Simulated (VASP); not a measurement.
# NbSe2I (P3m1) in VASP: a series of runs, part 2 of 2

VASP 6.6.1.

## (3) Relaxation of cell and atoms, PBE

This run uses another cell than the first one, of 28.71 Å³/atom.

INCAR reads:

```
PREC = Accurate
ENCUT = 500
EDIFF = 1E-7
ISMEAR = 0
SIGMA = 0.15
LREAL = False
LASPH = True
NELM = 120
ALGO = Normal
ISIF = 3
LWAVE = False
LCHARG = False
GGA = PE
IBRION = 2
NSW = 36
EDIFFG = -0.08
GGA_COMPAT = False
NELMIN = 4
```

KPOINTS reads:

```
regular mesh
0
Gamma
  4 4 2
```

POSCAR reads:

```
NbSe2I
1.0
    4.3283009800      0.0000000000      0.0000000000
   -2.1641504900      3.7484186000      0.0000000000
    0.0000000000      0.0000000000      7.0781698200
Nb Se I
1 2 1
Direct
    0.0000000000      0.0000000000      0.3876799300
    0.0000000000      0.0000000000      0.7657673400
    0.3333333300      0.6666666700      0.2347302100
    0.6666666700      0.3333333300      0.9958214800
```

Potentials or basis: VASP PAW PBE potentials, release 64 (Nb_sv, Se, I).

Started as:

```console
cat potpaw_PBE.64/Nb_sv/POTCAR potpaw_PBE.64/Se/POTCAR potpaw_PBE.64/I/POTCAR > POTCAR
mpirun -np 1 vasp_std > vasp.out
```

OUTCAR:

```text
PREC = Accurate
   ENCUT = 500
   EDIFF = 1E-7
   ISMEAR = 0
   LREAL = False
   LASPH = True
   NELM = 120
   ISIF = 3
   GGA = PE
   IBRION = 2
   NSW = 36
   EDIFFG = -0.08
   NELMIN = 4

 ion  position               nearest neighbor table
   1  0.000  0.000  0.388-   2 2.68   3 2.72   3 2.72   3 2.72
   2  0.000  0.000  0.766-   1 2.68   4 2.98   4 2.98   4 2.98
   3  0.333  0.667  0.235-   1 2.72   1 2.72   1 2.72   4 3.02   4 3.02   4 3.02
   4  0.667  0.333  0.996-   2 2.98   2 2.98   2 2.98   3 3.02   3 3.02   3 3.02

  LATTYP: Found a hexagonal cell.
 ALAT       =     4.3283009800
 C/A-ratio  =     1.6353229253

  Lattice vectors:

 A1 = (   4.3283009800,   0.0000000000,   0.0000000000)
 A2 = (  -2.1641504900,   3.7484186000,   0.0000000000)
 A3 = (   0.0000000000,   0.0000000000,   7.0781698200)

[... 271 lines left out ...]
  free  energy   TOTEN  =       -18.1270917049 eV

  energy  without entropy=      -18.1230786564  energy(sigma->0) =      -18.12508518

[... ionic steps 4 to 32 ...]

--------------------------------------- Ionic step       33  -------------------------------------------

 number of electron      32.0000004 magnetization

------------------------ aborting loop because EDIFF is reached ----------------------------------------
[... 71 lines left out ...]
--------------------------------------- Ionic step       35  -------------------------------------------

 number of electron      32.0000004 magnetization

 Free energy of the ion-electron system (eV)
  ---------------------------------------------------
  ext. energy  EPLUGINS =         0.00000000
  ---------------------------------------------------
  free energy    TOTEN  =       -19.83623190 eV

  energy without entropy =      -19.83598200  energy(sigma->0) =      -19.83610695

 E-fermi :   3.6940     XC(G=0):  -8.4656

 val. band max:        3.3573778839   @ k =   0.2500   0.2500   0.5000
 cond. band min:       4.0247455250   @ k =   0.2500   0.2500   0.5000
 fundamental gap:      0.6673676411
 Fermi energy:         3.6939735998

 k-point     1 :       0.0000    0.0000    0.0000
  band No.  band energies     occupation
      1     -52.4297      2.00000
      2     -28.4928      2.00000
      3     -28.4928      2.00000
      4     -28.4830      2.00000
      5     -10.8227      2.00000
      6      -8.8637      2.00000
[... 204 lines left out ...]
  FREE ENERGIE OF THE ION-ELECTRON SYSTEM (eV)
  ---------------------------------------------------
  free  energy   TOTEN  =       -19.8362319017 eV

  energy  without entropy=      -19.8359819962  energy(sigma->0) =      -19.83610695

 reached required accuracy - stopping structural energy minimisation
```

CONTCAR:

```text
NbSe2I
   1.00000000000000
     4.5643285151439645   -0.0000000000000000   -0.0000000000000000
    -2.2821642575719823    3.9528244410251783    0.0000000000000000
     0.0000000000000000   -0.0000000000000000    7.1773714095310464
  Nb              Se              I
     1     2     1
Direct
     0.0000000000000000    0.0000000000000000    0.3179845190612683
     0.0000000000000000    0.0000000000000000    0.6430830117906803
     0.3333333300000021    0.6666666699999979    0.3384882824417121
     0.6666666699999979    0.3333333300000021    0.0844431467063390

  0.00000000E+00  0.00000000E+00  0.00000000E+00
  0.00000000E+00  0.00000000E+00  0.00000000E+00
  0.00000000E+00  0.00000000E+00  0.00000000E+00
  0.00000000E+00  0.00000000E+00  0.00000000E+00
```

Run time: 12 min. Hardware: 1 thread of Intel Xeon 8481C, shared host; peak memory 0.25 GiB.

What came out:

```
Free energy                           : -19.8362 eV
Relaxed volume                        : 32.37 Å³/atom
Relaxed cell                          : a = 4.564 Å, b = 4.564 Å, c = 7.177 Å, α = 90.00°, β = 90.00°, γ = 120.00°
Space group after relaxing (to 0.1 Å) : P3m1 (No. 156)
Energy gained by relaxing             : 768.1 meV/atom
Ionic steps                           : 35
Pressure after relaxing               : -0.1 GPa
Largest force after relaxing          : 0.034 eV/Å
Band gap on the k mesh                : 0.67 eV
```

Forces on the atoms (eV/Å):
```
Nb   0.000  0.000  0.022
Se   0.000  0.000 -0.034
Se   0.000  0.000  0.021
I    0.000  0.000 -0.009
```

Stress tensor (GPa, compression positive):
```
-0.10  0.00  0.00
 0.00 -0.10  0.00
 0.00  0.00  0.05
```

The path:
```
step  energy change (eV)  largest force (eV/Å)  pressure (GPa)  volume (Å³)
   1              0.0000                4.0340           -0.25       114.84
   2             -1.3451                2.7324            3.79       113.79
   3             -1.3631                3.1312            5.02       113.60
   4             -2.0185                2.5867            0.37       124.37
   5             -2.1243                2.2827           -1.47       130.58
   6             -2.3327                2.2998           -3.85       127.59
   7             -2.3391                1.9613           -3.61       128.13
   8             -2.5555                1.4217           -0.39       119.14
   9             -2.5779                1.1540            1.42       115.44
  10             -2.6571                0.6238            1.65       116.38
  11             -2.7000                1.6676            2.24       117.74
  12             -2.7380                1.4712            1.55       119.00
  13             -2.8146                0.9253           -0.30       122.84
  14             -2.8257                0.7722           -3.17       130.75
  15             -2.8421                0.7162           -2.07       127.31
  16             -2.8780                0.6898           -1.88       126.77
  17             -2.9662                0.5690           -1.17       125.14
  18             -3.0017                0.3853            0.98       121.86
  19             -3.0173                0.3045           -0.04       123.24
  20             -3.0183                0.2774            0.13       122.99
  21             -3.0253                0.2831            0.33       123.16
  22             -3.0353                0.4638            0.95       123.68
  23             -3.0382                0.4390            0.87       123.95
  24             -3.0458                0.3648            0.63       124.78
  25             -3.0563                0.2535            0.18       126.43
  26             -3.0590                0.2007           -0.63       129.79
  27             -3.0609                0.2207           -0.32       128.45
  28             -3.0631                0.1986           -0.25       128.36
  29             -3.0675                0.1516           -0.02       128.11
  30             -3.0655                0.2490            0.47       127.61
  31             -3.0685                0.1863            0.15       127.93
  32             -3.0699                0.1243            0.16       128.20
  33             -3.0717                0.0864            0.18       128.98
  34             -3.0721                0.0927           -0.16       129.75
  35             -3.0723                0.0336           -0.05       129.49
```

Final structure:
```xyz
4
Lattice="4.5643 0.0000 0.0000 -2.2822 3.9528 0.0000 0.0000 0.0000 7.1774" Properties=species:S:1:pos:R:3 pbc="T T T"
Nb    0.0000    0.0000    2.2823
Se    0.0000    0.0000    4.6156
Se    0.0000    2.6352    2.4295
I     2.2822    1.3176    0.6061
```

Levels at points of the mesh, in eV from the valence-band top:
```csv
k point,band 12,band 13,band 14,band 15,band 16,band 17,band 18,band 19,band 20
"(0.00, 0.00, 0.00)",-2.10,-2.10,-1.59,-1.59,-1.47,1.32,1.32,2.22,3.23
"(0.50, 0.00, 0.00)",-2.81,-2.49,-2.09,-1.33,-0.12,0.90,1.10,1.50,2.05
"(0.00, 0.00, 0.50)",-2.15,-2.15,-1.64,-1.51,-1.51,1.27,1.27,2.01,3.25
"(0.50, 0.00, 0.50)",-2.98,-2.20,-1.94,-1.18,-0.22,0.88,1.25,1.70,1.78
```

Caveat: the k points lie up to 0.44 Å⁻¹ apart in the final cell; semilocal functionals underestimate gaps, and a narrow one can read as zero; spin-orbit coupling is left out, which moves the levels of the heavy elements; this functional lacks dispersion, which binds layers or chains, so the pressure and a relaxed spacing across them are unreliable; the relaxation stopped at a loose force limit of 0.08 eV/Å, so its end isn't a converged minimum. A k mesh can miss the band edges.

The gap in the log of VASP goes by the Fermi energy; the results here count the filled bands.